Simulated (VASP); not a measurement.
Write the native input for VASP 6.6.1 that does the following.

```
Task                   : single point
Functional             : r2SCAN
Potentials or basis    : VASP PAW PBE potentials, release 64 (Cd, S)
Cutoff                 : 520 eV
k mesh                 : 12 × 12 × 4
Occupations            : gaussian, width 0.01 eV
Spin                   : no spin polarisation
Dipole correction      : no
Further INCAR settings : ALGO = Normal; EDIFF = 1e-06; NBANDS = 26
```

The system is CdS.

```xyz
4
Lattice="3.9206 0.0000 0.0000 -1.9603 3.3953 0.0000 0.0000 0.0000 6.3695" Properties=species:S:1:pos:R:3 pbc="T T T"
Cd    0.0000    2.2635   -0.0053
Cd    1.9603    1.1318    3.1795
S     0.0000    2.2635    2.3939
S     1.9603    1.1318    5.5786
```

This cell differs from its parent crystal: strain -5.9%.

These files were run (other wordings do the same):

POSCAR

```
CdS
1.0
    3.9205556423      0.0000000000      0.0000000000
   -1.9602778211      3.3953007832      0.0000000000
    0.0000000000      0.0000000000      6.3695222782
Cd S
2 2
Direct
    0.3333333333      0.6666666667     -0.0008316381
    0.6666666667      0.3333333333      0.4991683619
    0.3333333333      0.6666666667      0.3758316381
    0.6666666667      0.3333333333      0.8758316381
```

INCAR.step1

```
ALGO = Normal
EDIFF = 1E-4
ENCUT = 520
GGA = PE
ISMEAR = 0
LASPH = T
LCHARG = F
LREAL = F
LWAVE = T
NBANDS = 26
NELM = 80
PREC = Accurate
SIGMA = 0.01
```

INCAR.step2

```
ALGO = Normal
EDIFF = 1E-6
ENCUT = 520
ISIF = 2
ISMEAR = 0
ISTART = 1
LASPH = T
LCHARG = F
LMIXTAU = T
LREAL = F
LWAVE = F
METAGGA = R2SCAN
NBANDS = 26
NELM = 80
PREC = Accurate
SIGMA = 0.01
```

KPOINTS

```
k-points
0
Gamma
  12 12 4
```

Potentials or basis: VASP PAW PBE potentials, release 64 (Cd, S).

The run is started by

```console
$ cat potpaw_PBE.64/Cd/POTCAR potpaw_PBE.64/S/POTCAR > POTCAR
$ cp INCAR.step1 INCAR
$ mpirun -np 1 vasp_std > vasp.out
$ cp INCAR.step2 INCAR
$ mpirun -np 1 vasp_std > vasp.out
```

Results of the run:

The pressure is 17.0 GPa. The band gap on the k mesh is 2.06 eV.

Caveat: the cell differs from its parent crystal (strain -5.9%); the cell stands under pressure; the PAW data sets were made with another functional, which shifts forces and pressure a little.

Run time: 12 min on 1 thread of Oxide Virtual Turin-like Processor (shared host), peak memory 0.24 GiB.
